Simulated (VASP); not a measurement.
# Te2W in VASP: single point with PBEsol+D4

Aim: the single point of Te2W with PBEsol+D4.

Everything below comes from runs of VASP 6.6.1. Logs are shortened: lines on timing, memory, paths and dates and some standing lists are left out, and cuts for length are marked.

## Step 1: The cell of the first run

The cell holds a slab with vacuum, 3 atoms: a = 3.436 Å, b = 3.436 Å, c = 25.180 Å, α = 90.00°, β = 90.00°, γ = 120.00°.

## Step 2: Single point, PBEsol+D4

Input file INCAR:

```
PREC     = Accurate       # precision mode
ENCUT    = 400            # plane-wave cutoff, eV
EDIFF    = 1E-6           # SCF threshold, eV
ISMEAR   = 0              # smearing method
SIGMA    = 0.04           # smearing width, eV
LREAL    = F              # projectors in reciprocal space
LASPH    = T              # aspherical terms in the spheres
NELM     = 120            # most SCF steps
ALGO     = Normal         # electronic algorithm
ISIF     = 2              # what is computed and relaxed
LWAVE    = F              # write WAVECAR
LCHARG   = F              # write CHGCAR
LDIPOL   = T            
IDIPOL   = 3            
DIPOL    = 0.5 0.5 0.360
GGA      = PS             # functional
IVDW     = 13             # dispersion correction
NBANDS   = 20             # bands
GGA_COMPAT= F            
NELMDL   = -8
```

Input file KPOINTS:

```
regular mesh
0
Gamma
  12 12 1
```

Input file POSCAR:

```
Te2W
1.0
    3.4362587075      0.0000000000      0.0000000000
   -1.7181293537      2.9758873346      0.0000000000
    0.0000000000      0.0000000000     25.1800000000
Te W
2 1
Direct
    0.6666666667      0.3333333333      0.2873868543
    0.6666666667      0.3333333333      0.4329421065
    0.3333333333      0.6666666667      0.3601451570
```

Potentials or basis: VASP PAW PBE potentials, release 64 (Te, W_sv).

Command:

```sh
$ cat potpaw_PBE.64/Te/POTCAR potpaw_PBE.64/W_sv/POTCAR > POTCAR
$ mpirun -np 1 vasp_std > vasp.out
```

OUTCAR:

```text
PREC = Accurate
   ENCUT = 400
   EDIFF = 1E-6
   ISMEAR = 0
   LREAL = F
   LASPH = T
   NELM = 120
   ISIF = 2
   GGA = PS
   IVDW = 13
   NELMDL = -8

 ion  position               nearest neighbor table
   1  0.667  0.333  0.287-   3 2.70   3 2.70   3 2.70   2 3.67
   2  0.667  0.333  0.433-   3 2.70   3 2.70   3 2.70   1 3.67
   3  0.333  0.667  0.360-   1 2.70   1 2.70   1 2.70   2 2.70   2 2.70   2 2.70

  LATTYP: Found a hexagonal cell.
 ALAT       =     3.4362587075
 C/A-ratio  =     7.3277369789

  Lattice vectors:

 A1 = (   3.4362587075,   0.0000000000,   0.0000000000)
 A2 = (  -1.7181293537,   2.9758873346,   0.0000000000)
 A3 = (   0.0000000000,   0.0000000000,  25.1800000000)

Analysis of symmetry for initial positions (statically):
=====================================================================
 Subroutine PRICEL returns:
 Original cell was already a primitive cell.

 Routine SETGRP: Setting up the symmetry group for a
 hexagonal supercell.

 Subroutine GETGRP returns: Found  6 space group operations
 (whereof  6 operations were pure point group operations)
 out of a pool of 24 trial point group operations.

The static configuration has the point symmetry C_3v.

Analysis of symmetry for dynamics (positions and initial velocities):
=====================================================================
 Subroutine PRICEL returns:
 Original cell was already a primitive cell.

 Routine SETGRP: Setting up the symmetry group for a
 hexagonal supercell.

 Subroutine GETGRP returns: Found  6 space group operations
 (whereof  6 operations were pure point group operations)
 out of a pool of 24 trial point group operations.

The dynamic configuration has the point symmetry C_3v.

 Subroutine INISYM returns: Found  6 space group operations
 (whereof  6 operations are pure point group operations),
 and found     1 'primitive' translations

----------------------------------------------------------------------------------------

                                     Primitive cell

  volume of cell :     257.4886

  direct lattice vectors                    reciprocal lattice vectors
     3.436258707  0.000000000  0.000000000     0.291014177  0.168017113  0.000000000
    -1.718129354  2.975887335  0.000000000     0.000000000  0.336034227  0.000000000
     0.000000000  0.000000000 25.180000000     0.000000000  0.000000000  0.039714059

  length of vectors
     3.436258707  3.436258707 25.180000000     0.336034227  0.336034227  0.039714059

  position of ions in fractional coordinates (direct lattice)
     0.666666667  0.333333333  0.287386854
     0.666666667  0.333333333  0.432942107
     0.333333333  0.666666667  0.360145157

  ion indices of the primitive-cell ions
   primitive index   ion index
                 1           1
                 2           2
                 3           3

----------------------------------------------------------------------------------------

 KPOINTS: regular mesh

Automatic generation of k-mesh.
 Grid dimensions read from file:
 generate k-points for:   12   12    1

 Generating k-lattice:

  Cartesian coordinates                     Fractional coordinates (reciprocal lattice)
     0.024251181  0.014001426  0.000000000     0.083333333 -0.000000000  0.000000000
     0.000000000  0.028002852  0.000000000     0.000000000  0.083333333  0.000000000
     0.000000000  0.000000000  0.039714059     0.000000000  0.000000000  1.000000000

  Length of vectors
     0.028002852  0.028002852  0.039714059

  Shift w.r.t. Gamma in fractional coordinates (k-lattice)
     0.000000000  0.000000000  0.000000000

 Subroutine IBZKPT returns following result:
 ===========================================

 Found     19 irreducible k-points:

 Following reciprocal coordinates:
            Coordinates               Weight
  0.000000  0.000000  0.000000      1.000000
  0.083333  0.000000  0.000000      6.000000
  0.166667 -0.000000  0.000000      6.000000
  0.250000  0.000000  0.000000      6.000000
  0.333333  0.000000  0.000000      6.000000
  0.416667 -0.000000  0.000000      6.000000
[... 11 lines left out ...]
  0.333333  0.250000  0.000000     12.000000
  0.333333  0.333333  0.000000      2.000000
   k-points           NKPTS =     19   k-points in BZ     NKDIM =     19   number of bands    NBANDS=     20
   number of dos      NEDOS =    301   number of ions     NIONS =      3
   total plane-waves  NPLWV =  96768
   dimension x,y,z NGX =    24 NGY =   24 NGZ =  168
   dimension x,y,z NGXF=    48 NGYF=   48 NGZF=  336
   ions per type =               2   1
   NGX,Y,Z   is equivalent  to a cutoff of  11.61, 11.61, 11.09 a.u.
   NGXF,Y,Z  is equivalent  to a cutoff of  23.22, 23.22, 22.18 a.u.
 SYSTEM =  unknown system
   PREC   = accura    normal or accurate (medium, high low for compatibility)
   ISTART =      0    job   : 0-new  1-cont  2-samecut
   ICHARG =      2    charge: 1-file 2-atom 10-const
   ISPIN  =      1    spin polarized calculation?
   LNONCOLLINEAR =      F non collinear calculations
   LSORBIT =      F    spin-orbit coupling
   LASPH  =      T    aspherical Exc in radial PAW
   ENCUT  =  400.0 eV  29.40 Ry    5.42 a.u.   5.60  5.60 41.06*2*pi/ulx,y,z
   NELM   =    120;   NELMIN=  2; NELMDL= -8     # of ELM steps
   EDIFF  = 0.1E-05   stopping-criterion for ELM
   LREAL  =      F    real-space projection
[... 7 lines left out ...]
   TEBEG  =    0.0;   TEEND  =   0.0 temperature during run
   PSTRESS=    0.0 pullay stress
   NELECT =      26.0000    total number of electrons
   NUPDOWN=      -1.0000    fix difference up-down
   EMIN   =  10.00;   EMAX   =-10.00  energy-range for DOS
   EFERMI =   0.00;   METHOD = LEGACY
   ISMEAR =     0;   SIGMA  =   0.04  broadening in eV -4-tet -1-fermi 0-gaus
   EFERMI_NEDOS =   21; number of points for ismear=-14 and -15
   IALGO  =     38    algorithm
   IMIX   =      4    mixing-type and parameters
     AMIX     =   0.40;   BMIX     =  1.00
     AMIX_MAG =   1.60;   BMIX_MAG =  1.00
  volume/ion in A,a.u.               =      85.83       579.21
  Fermi-wavevector in a.u.,A,eV,Ry     =   0.762336  1.440607  7.907116  0.581157
  Thomas-Fermi vector in A             =   1.861775
   LORBIT       =      0    0 simple, 1 ext, 2 COOP (PROOUT), +10 PAW based schemes
   GGA     = PS    functional components
   LHFCALC =     F    Hartree Fock is set to
   AEXX    =    0.0000 exact exchange contribution
   IVDW    =    13    specifies the selected vdW correction
   LEPSILON=     F    determine dielectric tensor
   LRPA    =     F    only Hartree local field effects (RPA)
 non-spin polarized calculation
 Gauss-broadening in eV      SIGMA  =   0.04
  energy-cutoff  :      400.00
  volume of cell :      257.49
 maximum number of plane-waves:      4751
 NGX is ok and might be reduce to    24
   NGX = 11   NGY = 11   NGZ = 83

 dipolmoment           0.000000      0.000000      0.000020 electrons x Angstroem

 number of electron      25.9999992 magnetization

 dipolmoment           0.000000      0.000000     -0.000067 electrons x Angstroem

 Free energy of the ion-electron system (eV)
  ---------------------------------------------------
  ext. energy  EPLUGINS =         0.00000000
  ---------------------------------------------------
  free energy    TOTEN  =       -21.01282383 eV

  energy without entropy =      -21.01282383  energy(sigma->0) =      -21.01282383

 E-fermi :  -0.8526     XC(G=0):  -3.4678

 val. band max:       -1.0693892015   @ k =   0.3333   0.3333   0.0000
 cond. band min:       0.2268371184   @ k =   0.1667   0.1667   0.0000
 fundamental gap:      1.2962263199
 Fermi energy:        -0.8525617802

 k-point     1 :       0.0000    0.0000    0.0000
  band No.  band energies     occupation
      1     -74.8354      2.00000
      2     -39.1202      2.00000
      3     -38.9887      2.00000
      4     -38.9887      2.00000
      5     -14.4788      2.00000
      6     -13.3046      2.00000
[... 12 lines left out ...]
     19       3.2627      0.00000
     20       3.7738      0.00000

 k-point     2 :       0.0833    0.0000    0.0000
  band No.  band energies     occupation
      1     -74.8350      2.00000
      2     -39.1182      2.00000
      3     -38.9984      2.00000
      4     -38.9910      2.00000
      5     -14.3652      2.00000
      6     -13.2285      2.00000
[... 12 lines left out ...]
     19       3.3919      0.00000
     20       3.9100      0.00000

 k-point     3 :       0.1667   -0.0000    0.0000
  band No.  band energies     occupation
      1     -74.8340      2.00000
      2     -39.1128      2.00000
      3     -39.0250      2.00000
      4     -38.9973      2.00000
      5     -14.0332      2.00000
      6     -13.0065      2.00000
[... 12 lines left out ...]
     19       3.7611      0.00000
     20       4.2532      0.00000

 k-point     4 :       0.2500    0.0000    0.0000
  band No.  band energies     occupation
      1     -74.8327      2.00000
      2     -39.1054      2.00000
      3     -39.0610      2.00000
      4     -39.0059      2.00000
      5     -13.5134      2.00000
      6     -12.6618      2.00000
[... 12 lines left out ...]
     19       4.3328      0.00000
     20       4.7698      0.00000

 k-point     5 :       0.3333    0.0000    0.0000
  band No.  band energies     occupation
      1     -74.8313      2.00000
      2     -39.0980      2.00000
      3     -39.0968      2.00000
      4     -39.0145      2.00000
      5     -12.8724      2.00000
      6     -12.2481      2.00000
[... 12 lines left out ...]
     19       4.7193      0.00000
     20       4.8290      0.00000

 k-point     6 :       0.4167   -0.0000    0.0000
  band No.  band energies     occupation
      1     -74.8303      2.00000
      2     -39.1228      2.00000
      3     -39.0926      2.00000
      4     -39.0208      2.00000
      5     -12.2607      2.00000
      6     -11.8759      2.00000
[... 12 lines left out ...]
     19       4.6771      0.00000
     20       5.0693      0.00000

 k-point     7 :       0.5000    0.0000    0.0000
  band No.  band energies     occupation
      1     -74.8300      2.00000
      2     -39.1323      2.00000
      3     -39.0906      2.00000
      4     -39.0231      2.00000
      5     -11.9806      2.00000
      6     -11.7173      2.00000
[... 12 lines left out ...]
     19       4.6587      0.00000
     20       5.3971      0.00000
[... 162 lines left out ...]
 k-point    15 :       0.3333    0.1667    0.0000
  band No.  band energies     occupation
      1     -74.8300      2.00000
      2     -39.1143      2.00000
      3     -39.0906      2.00000
      4     -39.0413      2.00000
      5     -12.0550      2.00000
      6     -11.7360      2.00000
[... 12 lines left out ...]
     19       5.5921      0.00000
     20       5.7394      0.00000

 k-point    16 :       0.4167    0.1667    0.0000
  band No.  band energies     occupation
      1     -74.8297      2.00000
      2     -39.1206      2.00000
      3     -39.0889      2.00000
      4     -39.0453      2.00000
      5     -11.8050      2.00000
      6     -11.5913      2.00000
[... 12 lines left out ...]
     19       5.7248      0.00000
     20       5.8359      0.00000

 k-point    17 :       0.2500    0.2500    0.0000
  band No.  band energies     occupation
      1     -74.8300      2.00000
      2     -39.1058      2.00000
      3     -39.0906      2.00000
      4     -39.0499      2.00000
      5     -12.0785      2.00000
      6     -11.7422      2.00000
[... 12 lines left out ...]
     19       5.2088      0.00000
     20       5.8552      0.00000

 k-point    18 :       0.3333    0.2500    0.0000
  band No.  band energies     occupation
      1     -74.8295      2.00000
      2     -39.1076      2.00000
      3     -39.0879      2.00000
      4     -39.0643      2.00000
      5     -11.7038      2.00000
      6     -11.5154      2.00000
[... 12 lines left out ...]
     19       4.7146      0.00000
     20       5.9522      0.00000

 k-point    19 :       0.3333    0.3333    0.0000
  band No.  band energies     occupation
      1     -74.8293      2.00000
      2     -39.0964      2.00000
      3     -39.0869      2.00000
      4     -39.0815      2.00000
      5     -11.5672      2.00000
      6     -11.4286      2.00000
[... 12 lines left out ...]
     19       4.1288      0.00000
     20       5.9981      0.00000

------------------------ aborting loop because EDIFF is reached ----------------------------------------

 vacuum level on the upper side and lower side of the slab       (xc-potential included)        -0.010        -0.008

  DFT-D4 for vdW energy calculation

  Edisp (eV):   -0.70588

  FORCE on cell =-STRESS in cart. coord.  units (eV):
  Direction    XX          YY          ZZ          XY          YZ          ZX
  --------------------------------------------------------------------------------------
  -------------------------------------------------------------------------------------
  Total       0.69670     0.69670     0.06115     0.00000     0.00000     0.00000
  in kB       4.33507     4.33507     0.38048     0.00000     0.00000     0.00000
  external pressure =        3.02 kB  Pullay stress =        0.00 kB

 VOLUME and BASIS-vectors are now :
 -----------------------------------------------------------------------------
  energy-cutoff  :      400.00
  volume of cell :      257.49
      direct lattice vectors                 reciprocal lattice vectors
     3.436258707  0.000000000  0.000000000     0.291014177  0.168017113  0.000000000
    -1.718129354  2.975887335  0.000000000     0.000000000  0.336034227  0.000000000
     0.000000000  0.000000000 25.180000000     0.000000000  0.000000000  0.039714059

 POSITION                                       TOTAL-FORCE (eV/Angst)
 -----------------------------------------------------------------------------------
      1.71813      0.99196      7.23640         0.000000      0.000000     -0.025755
      1.71813      0.99196     10.90148        -0.000000      0.000000      0.013632
     -0.00000      1.98392      9.06846         0.000000     -0.000000      0.012122
 -----------------------------------------------------------------------------------
    total drift:                                0.000000     -0.000000      0.000078

  FREE ENERGIE OF THE ION-ELECTRON SYSTEM (eV)
  ---------------------------------------------------
  free  energy   TOTEN  =       -21.7187053344 eV

  energy  without entropy=      -21.7187053344  energy(sigma->0) =      -21.71870533

 vacuum level on the upper side and lower side of the slab         3.628         3.629
```

It took 92 s on 1 thread of Intel Xeon Platinum 8375C at 2.90GHz (Ice Lake), shared host; peak memory 0.32 GiB.

Results:

```yaml
Free_energy: -21.7187 eV
Largest_force: 0.026 eV/Å
Band_gap_on_the_k_mesh: 1.30 eV (least direct gap 1.41 eV)
Dispersion_energy_per_atom: -0.235 eV
```

Forces on the atoms (eV/Å):
```
Te   0.000  0.000 -0.026
Te   0.000  0.000  0.014
W    0.000  0.000  0.012
```

Levels at points of the mesh, in eV from the valence-band top:
| k point | band 11 | band 12 | band 13 | band 14 | band 15 | band 16 |
| --- | --- | --- | --- | --- | --- | --- |
| (0.00, 0.00, 0.00) | -0.81 | -0.71 | -0.71 | 3.48 | 3.48 | 3.76 |
| (0.50, 0.00, 0.00) | -2.00 | -1.07 | -0.24 | 2.08 | 2.17 | 3.19 |

Caveat: the PAW data sets were made with another functional, which shifts forces and pressure a little; spin-orbit coupling is left out, which moves the levels of the heavy elements.
